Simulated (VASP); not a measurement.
# GaN (P6_3mc) in VASP: single point with PBE0

Aim: the single point of GaN with PBE0.

Program: VASP 6.6.1. These are calculated values, not measurements. Logs are shortened: lines on timing, memory, paths and dates and some standing lists are left out, and cuts for length are marked.

## Step 1: The cell of the first run

It takes space group P6_3mc (No. 186, hexagonal). The conventional cell has a = 3.183 Å, b = 3.183 Å, c = 5.184 Å, α = 90.00°, β = 90.00°, γ = 120.00°. Ga (site symmetry 3m) has 4 N at 1.95 Å within 2.6 Å. N (site symmetry 3m) has 4 Ga at 1.95 Å within 2.6 Å.

## Step 2: Single point, PBE0

The input, POSCAR:

```
GaN
1.0
    3.1831493761      0.0000000000      0.0000000000
   -1.5915746880      2.7566882238      0.0000000000
    0.0000000000      0.0000000000      5.1836252293
Ga N
2 2
Direct
    0.3333333333      0.6666666667     -0.0008868111
    0.6666666667      0.3333333333      0.4991131889
    0.3333333333      0.6666666667      0.3758868111
    0.6666666667      0.3333333333      0.8758868111
```

The input, INCAR.step1:

```
PREC     = Accurate       # precision mode
ENCUT    = 520            # plane-wave cutoff, eV
EDIFF    = 1E-5           # SCF threshold, eV
ISMEAR   = 0              # smearing method
SIGMA    = 0.01           # smearing width, eV
LREAL    = False          # projectors in reciprocal space
LASPH    = True           # aspherical terms in the spheres
NELM     = 60             # most SCF steps
ALGO     = Normal         # electronic algorithm
ISIF     = 2              # what is computed and relaxed
LWAVE    = True           # write WAVECAR
LCHARG   = False          # write CHGCAR
GGA      = PE             # functional
NBANDS   = 26             # bands
KPAR     = 2
```

The input, INCAR.step2:

```
PREC     = Accurate       # precision mode
ENCUT    = 520            # plane-wave cutoff, eV
EDIFF    = 1E-7           # SCF threshold, eV
ISMEAR   = 0              # smearing method
SIGMA    = 0.01           # smearing width, eV
LREAL    = False          # projectors in reciprocal space
LASPH    = True           # aspherical terms in the spheres
NELM     = 60             # most SCF steps
ALGO     = Normal         # electronic algorithm
ISIF     = 2              # what is computed and relaxed
LWAVE    = False          # write WAVECAR
LCHARG   = False          # write CHGCAR
GGA      = PE             # functional
LHFCALC  = True           # exact exchange
AEXX     = 0.25           # exact-exchange fraction
PRECFOCK = Normal       
ISTART   = 1            
NBANDS   = 26             # bands
KPAR     = 2
```

The input, KPOINTS:

```
regular mesh
0
Gamma
  6 6 4
```

Potentials or basis: VASP PAW PBE potentials, release 64 (Ga_d, N).

Run with:

```sh
cat potpaw_PBE.64/Ga_d/POTCAR potpaw_PBE.64/N/POTCAR > POTCAR
cp INCAR.step1 INCAR
mpirun -np 2 vasp_std > vasp.out
cp INCAR.step2 INCAR
mpirun -np 2 vasp_std > vasp.out
```

OUTCAR:

```text
PREC = Accurate
   ENCUT = 520
   EDIFF = 1E-7
   ISMEAR = 0
   LREAL = False
   LASPH = True
   NELM = 60
   ISIF = 2
   GGA = PE
   LHFCALC = True
   AEXX = 0.25
   PRECFOCK = Normal
   ISTART = 1

 ion  position               nearest neighbor table
   1  0.333  0.667  0.999-   4 1.95   4 1.95   4 1.95   3 1.95
   2  0.667  0.333  0.499-   3 1.95   3 1.95   3 1.95   4 1.95
   3  0.333  0.667  0.376-   2 1.95   2 1.95   2 1.95   1 1.95
   4  0.667  0.333  0.876-   1 1.95   1 1.95   1 1.95   2 1.95

  LATTYP: Found a hexagonal cell.
 ALAT       =     3.1831493761
 C/A-ratio  =     1.6284580511

  Lattice vectors:

 A1 = (   3.1831493761,   0.0000000000,   0.0000000000)
 A2 = (  -1.5915746880,   2.7566882238,   0.0000000000)
 A3 = (   0.0000000000,   0.0000000000,   5.1836252293)

Analysis of symmetry for initial positions (statically):
=====================================================================
 Subroutine PRICEL returns:
 Original cell was already a primitive cell.

 Routine SETGRP: Setting up the symmetry group for a
 hexagonal supercell.

 Subroutine GETGRP returns: Found 12 space group operations
 (whereof  6 operations were pure point group operations)
 out of a pool of 24 trial point group operations.

The static configuration has the point symmetry C_3v.
 The point group associated with its full space group is C_6v.

Analysis of symmetry for dynamics (positions and initial velocities):
=====================================================================
 Subroutine PRICEL returns:
 Original cell was already a primitive cell.

 Routine SETGRP: Setting up the symmetry group for a
 hexagonal supercell.

 Subroutine GETGRP returns: Found 12 space group operations
 (whereof  6 operations were pure point group operations)
 out of a pool of 24 trial point group operations.

The dynamic configuration has the point symmetry C_3v.
 The point group associated with its full space group is C_6v.

 Subroutine INISYM returns: Found 12 space group operations
 (whereof  6 operations are pure point group operations),
 and found     1 'primitive' translations

----------------------------------------------------------------------------------------

                                     Primitive cell

  volume of cell :      45.4861

  direct lattice vectors                    reciprocal lattice vectors
     3.183149376  0.000000000  0.000000000     0.314154280  0.181377058  0.000000000
    -1.591574688  2.756688224  0.000000000     0.000000000  0.362754116  0.000000000
     0.000000000  0.000000000  5.183625229     0.000000000  0.000000000  0.192915181

  length of vectors
     3.183149376  3.183149376  5.183625229     0.362754116  0.362754116  0.192915181

  position of ions in fractional coordinates (direct lattice)
     0.333333333  0.666666667  0.999113189
     0.666666667  0.333333333  0.499113189
     0.333333333  0.666666667  0.375886811
     0.666666667  0.333333333  0.875886811

  ion indices of the primitive-cell ions
   primitive index   ion index
                 1           1
                 2           2
                 3           3
                 4           4

----------------------------------------------------------------------------------------

 KPOINTS: regular mesh

Automatic generation of k-mesh.
 Grid dimensions read from file:
 generate k-points for:    6    6    4

 Generating k-lattice:

  Cartesian coordinates                     Fractional coordinates (reciprocal lattice)
     0.052359047  0.030229510  0.000000000     0.166666667  0.000000000  0.000000000
     0.000000000  0.060459019  0.000000000     0.000000000  0.166666667  0.000000000
     0.000000000  0.000000000  0.048228795     0.000000000  0.000000000  0.250000000

  Length of vectors
     0.060459019  0.060459019  0.048228795

  Shift w.r.t. Gamma in fractional coordinates (k-lattice)
     0.000000000  0.000000000  0.000000000

 Subroutine IBZKPT returns following result:
 ===========================================

 Found     21 irreducible k-points:

 Following reciprocal coordinates:
            Coordinates               Weight
  0.000000  0.000000  0.000000      1.000000
  0.166667  0.000000  0.000000      6.000000
  0.333333  0.000000  0.000000      6.000000
  0.500000  0.000000  0.000000      3.000000
  0.166667  0.166667  0.000000      6.000000
  0.333333  0.166667  0.000000     12.000000
[... 13 lines left out ...]
  0.333333  0.166667  0.500000     12.000000
  0.333333  0.333333  0.500000      2.000000
   k-points           NKPTS =     21   k-points in BZ     NKDIM =    144   number of bands    NBANDS=     26
   number of dos      NEDOS =    301   number of ions     NIONS =      4
   total plane-waves  NPLWV =  23040
   dimension x,y,z NGX =    24 NGY =   24 NGZ =   40
   dimension x,y,z NGXF=    48 NGYF=   48 NGZF=   80
   ions per type =               2   2
   NGX,Y,Z   is equivalent  to a cutoff of  12.53, 12.53, 12.83 a.u.
   NGXF,Y,Z  is equivalent  to a cutoff of  25.07, 25.07, 25.66 a.u.
 SYSTEM =  unknown system
   PREC   = accura    normal or accurate (medium, high low for compatibility)
   ISTART =      1    job   : 0-new  1-cont  2-samecut
   ICHARG =      0    charge: 1-file 2-atom 10-const
   ISPIN  =      1    spin polarized calculation?
   LNONCOLLINEAR =      F non collinear calculations
   LSORBIT =      F    spin-orbit coupling
   LASPH  =      T    aspherical Exc in radial PAW
   ENCUT  =  520.0 eV  38.22 Ry    6.18 a.u.   5.92  5.92  9.64*2*pi/ulx,y,z
   NELM   =     60;   NELMIN=  2; NELMDL=  0     # of ELM steps
   EDIFF  = 0.1E-06   stopping-criterion for ELM
   LREAL  =      F    real-space projection
   EDIFFG = 0.1E-05   stopping-criterion for IOM
   NSW    =      0    number of steps for IOM
   IBRION =     -1    ionic relax: 0-MD 1-quasi-New 2-CG
   NFREE  =      0    steps in history (QN), initial steepest desc. (CG)
   ISIF   =      2    stress and relaxation
   ISYM   =      3    0-nonsym 1-usesym 2-fastsym
   POTIM  = 0.5000    time-step for ionic-motion
   TEBEG  =    0.0;   TEEND  =   0.0 temperature during run
   PSTRESS=    0.0 pullay stress
   NELECT =      36.0000    total number of electrons
   NUPDOWN=      -1.0000    fix difference up-down
   EMIN   =  10.00;   EMAX   =-10.00  energy-range for DOS
   EFERMI =   0.00;   METHOD = LEGACY
   ISMEAR =     0;   SIGMA  =   0.01  broadening in eV -4-tet -1-fermi 0-gaus
   EFERMI_NEDOS =   21; number of points for ismear=-14 and -15
   IALGO  =     38    algorithm
   IMIX   =      1    mixing-type and parameters
     AMIX     =   0.40;   BMIX     =  1.00
     AMIX_MAG =   1.60;   BMIX_MAG =  1.00
  volume/ion in A,a.u.               =      11.37        76.74
  Fermi-wavevector in a.u.,A,eV,Ry     =   1.514315  2.861641 31.200201  2.293150
  Thomas-Fermi vector in A             =   2.623989
   LORBIT       =      0    0 simple, 1 ext, 2 COOP (PROOUT), +10 PAW based schemes
   GGA     = PE    functional components
   LHFCALC =     T    Hartree Fock is set to
   PRECFOCK=normal    Normal, Fast or Accurate (Low or Medium for compatibility)
   ENCUT4O =  -1.0   cutoff for four orbital integrals eV
   NKREDX  =     1    reduce k-point grid by
   NKREDY  =     1    reduce k-point grid by
   NKREDZ  =     1    reduce k-point grid by
   AEXX    =    0.2500 exact exchange contribution
   HFSCREEN=    0.0000 screening length (either q_TF or 0.3 A-1)
   HFSCREENC=   0.0000 screening length for correlation (either q_TF or 0.3 A-1)
   ENCUTFOCK=  -1.0 apply spherical cutoff to Coloumb kernel
   IVDW    =     0    specifies the selected vdW correction
   LEPSILON=     F    determine dielectric tensor
   LRPA    =     F    only Hartree local field effects (RPA)
 non-spin polarized calculation
 Gauss-broadening in eV      SIGMA  =   0.01
  energy-cutoff  :      520.00
  volume of cell :       45.49
 maximum number of plane-waves:      1248
 NGX is ok and might be reduce to    24

 number of electron      35.9999993 magnetization

 Free energy of the ion-electron system (eV)
  ---------------------------------------------------
  ext. energy  EPLUGINS =         0.00000000
  ---------------------------------------------------
  free energy    TOTEN  =       -31.36482278 eV

  energy without entropy =      -31.36482278  energy(sigma->0) =      -31.36482278

 E-fermi :   4.2215     XC(G=0):  -9.1811

 val. band max:        4.1602041869   @ k =   0.0000   0.0000   0.0000
 cond. band min:       8.0915501244   @ k =   0.0000   0.0000   0.0000
 fundamental gap:      3.9313459375
 Fermi energy:         4.2214792750

 k-point     1 :       0.0000    0.0000    0.0000
  band No.  band energies     occupation
      1     -13.4086      2.00000
      2     -12.7586      2.00000
      3     -11.4369      2.00000
      4     -11.4202      2.00000
      5     -11.4202      2.00000
      6     -11.3594      2.00000
[... 18 lines left out ...]
     25      18.4022      0.00000
     26      18.4022      0.00000

 k-point     2 :       0.1667    0.0000    0.0000
  band No.  band energies     occupation
      1     -13.1780      2.00000
      2     -12.7188      2.00000
      3     -11.4060      2.00000
      4     -11.3867      2.00000
      5     -11.3322      2.00000
      6     -11.3112      2.00000
[... 18 lines left out ...]
     25      18.0374      0.00000
     26      18.9803      0.00000

 k-point     3 :       0.3333    0.0000    0.0000
  band No.  band energies     occupation
      1     -12.8439      2.00000
      2     -12.6727      2.00000
      3     -11.3646      2.00000
      4     -11.3484      2.00000
      5     -11.2608      2.00000
      6     -11.2177      2.00000
[... 18 lines left out ...]
     25      18.1188      0.00000
     26      19.9822      0.00000

 k-point     4 :       0.5000    0.0000    0.0000
  band No.  band energies     occupation
      1     -12.7570      2.00000
      2     -12.6600      2.00000
      3     -11.3612      2.00000
      4     -11.3442      2.00000
      5     -11.2480      2.00000
      6     -11.1972      2.00000
[... 18 lines left out ...]
     25      19.0174      0.00000
     26      20.2204      0.00000
[... 409 lines left out ...]
      1     -12.7123      2.00000
      2     -12.7123      2.00000
      3     -11.3365      2.00000
      4     -11.3365      2.00000
      5     -11.3089      2.00000
      6     -11.3089      2.00000
[... 18 lines left out ...]
     25      18.4321      0.00000
     26      18.4321      0.00000

 k-point    20 :       0.3333    0.1667    0.5000
  band No.  band energies     occupation
      1     -12.6514      2.00000
      2     -12.6514      2.00000
      3     -11.3303      2.00000
      4     -11.3303      2.00000
      5     -11.2736      2.00000
      6     -11.2736      2.00000
[... 18 lines left out ...]
     25      19.1073      0.00000
     26      19.1073      0.00000

 k-point    21 :       0.3333    0.3333    0.5000
  band No.  band energies     occupation
      1     -12.6326      2.00000
      2     -12.6326      2.00000
      3     -11.2983      2.00000
      4     -11.2983      2.00000
      5     -11.2855      2.00000
      6     -11.2855      2.00000
[... 18 lines left out ...]
     25      20.4843      0.00000
     26      20.4845      0.00000

------------------------ aborting loop because EDIFF is reached ----------------------------------------

  FORCE on cell =-STRESS in cart. coord.  units (eV):
  Direction    XX          YY          ZZ          XY          YZ          ZX
  --------------------------------------------------------------------------------------
  -------------------------------------------------------------------------------------
  Total       -0.0427252     -0.0427252     -0.1340745     -0.0000000      0.0000000     -0.0000000
  in kB       -1.5049312     -1.5049312     -4.7225710     -0.0000000      0.0000000     -0.0000000
  external PRESSURE =      -2.5774778 kB  Pullay stress =       0.0000000 kB

 VOLUME and BASIS-vectors are now :
 -----------------------------------------------------------------------------
  energy-cutoff  :      520.00
  volume of cell :       45.49
      direct lattice vectors                 reciprocal lattice vectors
     3.183149376  0.000000000  0.000000000     0.314154280  0.181377058  0.000000000
    -1.591574688  2.756688224  0.000000000     0.000000000  0.362754116  0.000000000
     0.000000000  0.000000000  5.183625229     0.000000000  0.000000000  0.192915181

 POSITION                                       TOTAL-FORCE (eV/Angst)
 -----------------------------------------------------------------------------------
     -0.00000      1.83779      5.17903        -0.000000      0.000000     -0.013245
      1.59157      0.91890      2.58722         0.000000     -0.000000     -0.013245
     -0.00000      1.83779      1.94846         0.000000     -0.000000      0.013245
      1.59157      0.91890      4.54027         0.000000     -0.000000      0.013245
 -----------------------------------------------------------------------------------
    total drift:                               -0.000000     -0.000000     -0.001151

  FREE ENERGIE OF THE ION-ELECTRON SYSTEM (eV)
  ---------------------------------------------------
  free  energy   TOTEN  =       -31.3648227759 eV

  energy  without entropy=      -31.3648227759  energy(sigma->0) =      -31.36482278
```

It took 88 min on 2 MPI ranks of Intel Xeon Platinum 8259CL at 2.50GHz (Skylake/Cascade Lake), shared host; peak memory 0.18 GiB.

What came out:

```yaml
Free_energy: -31.3648 eV
Pressure: -0.3 GPa
Largest_force: 0.013 eV/Å
Band_gap_on_the_k_mesh: 3.93 eV
```

Forces on the atoms (eV/Å):
```
Ga   0.000  0.000 -0.013
Ga   0.000  0.000 -0.013
N    0.000  0.000  0.013
N    0.000  0.000  0.013
```

Caveat: the PAW data sets were made with another functional, which shifts forces and pressure a little.
